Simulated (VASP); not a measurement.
Runs of VASP 6.6.1 on Si2W. The structure is that of space group I4/mmm (No. 139), or close to it. The cells are those of the table. 

```csv
cell,gap on the mesh (eV),pressure (GPa),largest force (eV/Å)
"a = 4.317 Å, angles 136.4, 136.4, 63.3°, 3 atoms",none,(a),0.13
"a = 4.129 Å, angles 132.3, 132.3, 69.7°, 3 atoms",none,38.2,0.66
"a = 4.539 Å, angles 140.4, 140.4, 57.3°, 3 atoms",none,21.6,0.28
"a = 4.359 Å, angles 138.4, 138.4, 60.3°, 3 atoms",none,37.5,0.39
"a = 4.596 Å, angles 142.3, 142.3, 54.4°, 3 atoms",none,37.5,0.52
```

Alike in all rows: task single point; level PBE; potentials or basis VASP PAW PBE potentials, release 64 (Si, W_sv); no spin polarisation; k mesh 18 × 18 × 18; cutoff (eV) 520; smearing gaussian 0.15 eV.

Task: Fill in the values left out.

Result: (a) 25.0.

Caveats: spin-orbit coupling is left out, which moves the levels of the heavy elements; the stress differs along the axes, from 13 to 50 GPa (at least some runs); the stress differs along the axes, from -1 to 116 GPa (at least some runs); the stress differs along the axes, from 5 to 30 GPa (at least some runs); the stress differs along the axes, from 36 to 41 GPa (at least some runs); the stress differs along the axes, from 5 to 54 GPa (at least some runs).

A k mesh can miss the band edges, and the runs leave out spin-orbit coupling on W.

A gap of «none» marks levels without a gap at the run's occupations.

Time and hardware: 5 timed runs behind this (PBE single point; inputs of 3 atoms) took 2.1 to 3.9 min of wall time each (median 2.4 min), on one MPI rank of Intel Xeon 6975P-C (Granite Rapids). Launch command: `mpirun -np 1 vasp_std > vasp.out`. The hosts were shared, so the times are rough.
